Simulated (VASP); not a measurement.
# Ge (P6_3/mmc) in VASP: single point with r2SCAN

Aim: the single point of Ge with r2SCAN.

All numbers are computed with VASP 6.6.1; they aren't measurements. Logs are shortened: lines on timing, memory, paths and dates and some standing lists are left out, and cuts for length are marked.

## (1) The cell of the first run

The structure is hexagonal, space group P6_3/mmc (No. 194). Conventional cell: a = 3.996 Å, b = 3.996 Å, c = 6.602 Å, α = 90.00°, β = 90.00°, γ = 120.00°. Within 3.2 Å of Ge (site symmetry 3m) lie 4 Ge at 2.45 to 2.47 Å.

This isn't the form of Ge at room conditions, which is diamond.

## (2) Single point, r2SCAN

File POSCAR:

```
Ge
1.0
    3.9959443941      0.0000000000      0.0000000000
   -1.9979721971      3.4605893574      0.0000000000
    0.0000000000      0.0000000000      6.6020036165
Ge
4
Direct
    0.3333333333      0.6666666667      0.0629642790
    0.6666666667      0.3333333333      0.5629642790
    0.3333333333      0.6666666667      0.4370357210
    0.6666666667      0.3333333333      0.9370357210
```

File INCAR.step1:

```
  PREC = Accurate
  ENCUT = 520
  ISMEAR = 0
  SIGMA = 0.01
  LREAL = False
  LASPH = True
  NELM = 60
  NBANDS = 36
  GGA = PE
  ALGO = Normal
  EDIFF = 1E-4
  LWAVE = True
  LCHARG = False
```

File INCAR.step2:

```
  PREC = Accurate
  ENCUT = 520
  EDIFF = 1E-6
  ISMEAR = 0
  SIGMA = 0.01
  LREAL = False
  LASPH = True
  NELM = 60
  ALGO = Normal
  ISIF = 2
  LWAVE = False
  LCHARG = False
  METAGGA = R2SCAN
  LMIXTAU = True
  NBANDS = 36
  ISTART = 1
```

File KPOINTS:

```
regular mesh
0
Gamma
  12 12 6
```

Potentials or basis: VASP PAW PBE potentials, release 64 (Ge_d).

On the command line:

```console
$ cat potpaw_PBE.64/Ge_d/POTCAR > POTCAR
$ cp INCAR.step1 INCAR
$ mpirun -np 1 vasp_std > vasp.out
$ cp INCAR.step2 INCAR
$ mpirun -np 1 vasp_std > vasp.out
```

OUTCAR:

```text
PREC = Accurate
   ENCUT = 520
   EDIFF = 1E-6
   ISMEAR = 0
   LREAL = False
   LASPH = True
   NELM = 60
   ISIF = 2
   METAGGA = R2SCAN
   ISTART = 1

 ion  position               nearest neighbor table
   1  0.333  0.667  0.063-   4 2.45   4 2.45   4 2.45   3 2.47
   2  0.667  0.333  0.563-   3 2.45   3 2.45   3 2.45   4 2.47
   3  0.333  0.667  0.437-   2 2.45   2 2.45   2 2.45   1 2.47
   4  0.667  0.333  0.937-   1 2.45   1 2.45   1 2.45   2 2.47

  LATTYP: Found a hexagonal cell.
 ALAT       =     3.9959443941
 C/A-ratio  =     1.6521760479

  Lattice vectors:

 A1 = (   3.9959443941,   0.0000000000,   0.0000000000)
 A2 = (  -1.9979721971,   3.4605893574,   0.0000000000)
 A3 = (   0.0000000000,   0.0000000000,   6.6020036165)

Analysis of symmetry for initial positions (statically):
=====================================================================
 Subroutine PRICEL returns:
 Original cell was already a primitive cell.

 Routine SETGRP: Setting up the symmetry group for a
 hexagonal supercell.

 Subroutine GETGRP returns: Found 24 space group operations
 (whereof 12 operations were pure point group operations)
 out of a pool of 24 trial point group operations.

The static configuration has the point symmetry D_3d.
 The point group associated with its full space group is D_6h.

Analysis of symmetry for dynamics (positions and initial velocities):
=====================================================================
 Subroutine PRICEL returns:
 Original cell was already a primitive cell.

 Routine SETGRP: Setting up the symmetry group for a
 hexagonal supercell.

 Subroutine GETGRP returns: Found 24 space group operations
 (whereof 12 operations were pure point group operations)
 out of a pool of 24 trial point group operations.

The dynamic configuration has the point symmetry D_3d.
 The point group associated with its full space group is D_6h.

 Subroutine INISYM returns: Found 24 space group operations
 (whereof 12 operations are pure point group operations),
 and found     1 'primitive' translations

----------------------------------------------------------------------------------------

                                     Primitive cell

  volume of cell :      91.2946

  direct lattice vectors                    reciprocal lattice vectors
     3.995944394  0.000000000  0.000000000     0.250253733  0.144484060  0.000000000
    -1.997972197  3.460589357  0.000000000     0.000000000  0.288968120  0.000000000
     0.000000000  0.000000000  6.602003617     0.000000000  0.000000000  0.151469169

  length of vectors
     3.995944394  3.995944394  6.602003617     0.288968120  0.288968120  0.151469169

  position of ions in fractional coordinates (direct lattice)
     0.333333333  0.666666667  0.062964279
     0.666666667  0.333333333  0.562964279
     0.333333333  0.666666667  0.437035721
     0.666666667  0.333333333  0.937035721

  ion indices of the primitive-cell ions
   primitive index   ion index
                 1           1
                 2           2
                 3           3
                 4           4

----------------------------------------------------------------------------------------

 KPOINTS: regular mesh

Automatic generation of k-mesh.
 Grid dimensions read from file:
 generate k-points for:   12   12    6

 Generating k-lattice:

  Cartesian coordinates                     Fractional coordinates (reciprocal lattice)
     0.020854478  0.012040338  0.000000000     0.083333333  0.000000000  0.000000000
     0.000000000  0.024080677  0.000000000     0.000000000  0.083333333  0.000000000
     0.000000000  0.000000000  0.025244861     0.000000000  0.000000000  0.166666667

  Length of vectors
     0.024080677  0.024080677  0.025244861

  Shift w.r.t. Gamma in fractional coordinates (k-lattice)
     0.000000000  0.000000000  0.000000000

 Subroutine IBZKPT returns following result:
 ===========================================

 Found     76 irreducible k-points:

 Following reciprocal coordinates:
            Coordinates               Weight
  0.000000  0.000000  0.000000      1.000000
  0.083333  0.000000  0.000000      6.000000
  0.166667 -0.000000  0.000000      6.000000
  0.250000  0.000000  0.000000      6.000000
  0.333333  0.000000  0.000000      6.000000
  0.416667  0.000000  0.000000      6.000000
[... 16 lines left out ...]
  0.250000  0.000000  0.166667     12.000000
  0.333333  0.000000  0.166667     12.000000
 [... further k-points ...]
   k-points           NKPTS =     76   k-points in BZ     NKDIM =     76   number of bands    NBANDS=     36
   number of dos      NEDOS =    301   number of ions     NIONS =      4
   total plane-waves  NPLWV =  45000
   dimension x,y,z NGX =    30 NGY =   30 NGZ =   50
   dimension x,y,z NGXF=    60 NGYF=   60 NGZF=  100
   ions per type =               4
   NGX,Y,Z   is equivalent  to a cutoff of  12.48, 12.48, 12.59 a.u.
   NGXF,Y,Z  is equivalent  to a cutoff of  24.96, 24.96, 25.18 a.u.
 SYSTEM =  unknown system
   PREC   = accura    normal or accurate (medium, high low for compatibility)
   ISTART =      1    job   : 0-new  1-cont  2-samecut
   ICHARG =      0    charge: 1-file 2-atom 10-const
   ISPIN  =      1    spin polarized calculation?
   LNONCOLLINEAR =      F non collinear calculations
   LSORBIT =      F    spin-orbit coupling
   LASPH  =      T    aspherical Exc in radial PAW
   ENCUT  =  520.0 eV  38.22 Ry    6.18 a.u.   7.43  7.43 12.28*2*pi/ulx,y,z
   NELM   =     60;   NELMIN=  2; NELMDL=  0     # of ELM steps
   EDIFF  = 0.1E-05   stopping-criterion for ELM
   LREAL  =      F    real-space projection
   EDIFFG = 0.1E-04   stopping-criterion for IOM
   NSW    =      0    number of steps for IOM
   IBRION =     -1    ionic relax: 0-MD 1-quasi-New 2-CG
   NFREE  =      0    steps in history (QN), initial steepest desc. (CG)
   ISIF   =      2    stress and relaxation
   ISYM   =      2    0-nonsym 1-usesym 2-fastsym
   POTIM  = 0.5000    time-step for ionic-motion
   TEBEG  =    0.0;   TEEND  =   0.0 temperature during run
   PSTRESS=    0.0 pullay stress
   NELECT =      56.0000    total number of electrons
   NUPDOWN=      -1.0000    fix difference up-down
   EMIN   =  10.00;   EMAX   =-10.00  energy-range for DOS
   EFERMI =   0.00;   METHOD = LEGACY
   ISMEAR =     0;   SIGMA  =   0.01  broadening in eV -4-tet -1-fermi 0-gaus
   EFERMI_NEDOS =   21; number of points for ismear=-14 and -15
   IALGO  =     38    algorithm
   IMIX   =      4    mixing-type and parameters
     AMIX     =   0.40;   BMIX     =  1.00
     AMIX_MAG =   1.60;   BMIX_MAG =  1.00
  volume/ion in A,a.u.               =      22.82       154.02
  Fermi-wavevector in a.u.,A,eV,Ry     =   1.390985  2.628580 26.325083  1.934839
  Thomas-Fermi vector in A             =   2.514867
   LORBIT       =      0    0 simple, 1 ext, 2 COOP (PROOUT), +10 PAW based schemes
   METAGGA = R2SCAN    functional components
   LHFCALC =     F    Hartree Fock is set to
   AEXX    =    0.0000 exact exchange contribution
   IVDW    =     0    specifies the selected vdW correction
   LEPSILON=     F    determine dielectric tensor
   LRPA    =     F    only Hartree local field effects (RPA)
 non-spin polarized calculation
 Gauss-broadening in eV      SIGMA  =   0.01
  energy-cutoff  :      520.00
  volume of cell :       91.29
 maximum number of plane-waves:      2491
 NGX is ok and might be reduce to    30
   NGX = 15   NGY = 15   NGZ = 25

 number of electron      56.0000055 magnetization

 Free energy of the ion-electron system (eV)
  ---------------------------------------------------
  ext. energy  EPLUGINS =         0.00000000
  ---------------------------------------------------
  free energy    TOTEN  =       -55.41883106 eV

  energy without entropy =      -55.41883106  energy(sigma->0) =      -55.41883106

 E-fermi :   4.9388     XC(G=0): -10.7723

 val. band max:        4.9016147904   @ k =   0.0000   0.0000   0.0000
 cond. band min:       4.9755809902   @ k =   0.0000   0.0000   0.0000
 fundamental gap:      0.0739661998
 Fermi energy:         4.9388383826

 k-point     1 :       0.0000    0.0000    0.0000
  band No.  band energies     occupation
      1     -20.7993      2.00000
      2     -20.7993      2.00000
      3     -20.7593      2.00000
      4     -20.7590      2.00000
      5     -20.7590      2.00000
      6     -20.7465      2.00000
[... 28 lines left out ...]
     35       9.6013      0.00000
     36      11.4835      0.00000

 k-point     2 :       0.0833    0.0000    0.0000
  band No.  band energies     occupation
      1     -20.8042      2.00000
      2     -20.8008      2.00000
      3     -20.7641      2.00000
      4     -20.7616      2.00000
      5     -20.7591      2.00000
      6     -20.7403      2.00000
[... 28 lines left out ...]
     35       9.9288      0.00000
     36      11.7865      0.00000

 k-point     3 :       0.1667   -0.0000    0.0000
  band No.  band energies     occupation
      1     -20.8126      2.00000
      2     -20.8040      2.00000
      3     -20.7733      2.00000
      4     -20.7674      2.00000
      5     -20.7581      2.00000
      6     -20.7304      2.00000
[... 28 lines left out ...]
     35      10.7830      0.00000
     36      10.9891      0.00000

 k-point     4 :       0.2500    0.0000    0.0000
  band No.  band energies     occupation
      1     -20.8182      2.00000
      2     -20.8067      2.00000
      3     -20.7829      2.00000
      4     -20.7732      2.00000
      5     -20.7542      2.00000
      6     -20.7227      2.00000
[... 28 lines left out ...]
     35      11.6182      0.00000
     36      11.9468      0.00000

 k-point     5 :       0.3333    0.0000    0.0000
  band No.  band energies     occupation
      1     -20.8193      2.00000
      2     -20.8081      2.00000
      3     -20.7921      2.00000
      4     -20.7775      2.00000
      5     -20.7468      2.00000
      6     -20.7177      2.00000
[... 655 lines left out ...]
 k-point    22 :       0.1667   -0.0000    0.1667
  band No.  band energies     occupation
      1     -20.8098      2.00000
      2     -20.8020      2.00000
      3     -20.7716      2.00000
      4     -20.7709      2.00000
      5     -20.7617      2.00000
      6     -20.7316      2.00000
[... 28 lines left out ...]
     35      10.5629      0.00000
     36      11.4106      0.00000

 k-point    23 :       0.2500    0.0000    0.1667
  band No.  band energies     occupation
      1     -20.8150      2.00000
      2     -20.8049      2.00000
      3     -20.7806      2.00000
      4     -20.7762      2.00000
      5     -20.7578      2.00000
      6     -20.7239      2.00000
[... 28 lines left out ...]
     35      11.4419      0.00000
     36      11.6868      0.00000

 k-point    24 :       0.3333    0.0000    0.1667
  band No.  band energies     occupation
      1     -20.8158      2.00000
      2     -20.8064      2.00000
      3     -20.7892      2.00000
      4     -20.7801      2.00000
      5     -20.7502      2.00000
      6     -20.7185      2.00000
[... 28 lines left out ...]
     35      12.3015      0.00000
     36      12.8671      0.00000

 [... further k-points ...]
[... 5 lines left out ...]
  --------------------------------------------------------------------------------------
  -------------------------------------------------------------------------------------
  Total        0.0070944      0.0070944      0.0386246     -0.0000000      0.0000000      0.0000000
  in kB        0.1245032      0.1245032      0.6778432     -0.0000000      0.0000000      0.0000000
  external PRESSURE =       0.3089499 kB  Pullay stress =       0.0000000 kB

 VOLUME and BASIS-vectors are now :
 -----------------------------------------------------------------------------
  energy-cutoff  :      520.00
  volume of cell :       91.29
      direct lattice vectors                 reciprocal lattice vectors
     3.995944394  0.000000000  0.000000000     0.250253733  0.144484060  0.000000000
    -1.997972197  3.460589357  0.000000000     0.000000000  0.288968120  0.000000000
     0.000000000  0.000000000  6.602003617     0.000000000  0.000000000  0.151469169

 POSITION                                       TOTAL-FORCE (eV/Angst)
 -----------------------------------------------------------------------------------
     -0.00000      2.30706      0.41569        -0.000000     -0.000000      0.005578
      1.99797      1.15353      3.71669        -0.000000      0.000000      0.005578
     -0.00000      2.30706      2.88531        -0.000000      0.000000     -0.005578
      1.99797      1.15353      6.18631         0.000000      0.000000     -0.005578
 -----------------------------------------------------------------------------------
    total drift:                               -0.000000      0.000000     -0.000000

  FREE ENERGIE OF THE ION-ELECTRON SYSTEM (eV)
  ---------------------------------------------------
  free  energy   TOTEN  =       -55.4188310597 eV

  energy  without entropy=      -55.4188310596  energy(sigma->0) =      -55.41883106
```

It took 19 min on 1 thread of Oxide Virtual Turin-like, shared host; peak memory 0.29 GiB.

What came out:

```
Free energy            : -55.4188 eV
Pressure               : 0.0 GPa
Largest force          : 0.006 eV/Å
Band gap on the k mesh : 0.07 eV
```

Forces in eV/Å, atoms in the order of the input:
```
Ge   0.000  0.000  0.006
Ge   0.000  0.000  0.006
Ge   0.000  0.000 -0.006
Ge   0.000  0.000 -0.006
```

Caveat: semilocal functionals underestimate gaps, and a narrow one can read as zero; the PAW data sets were made with another functional, which shifts forces and pressure a little. A k mesh can miss the band edges.
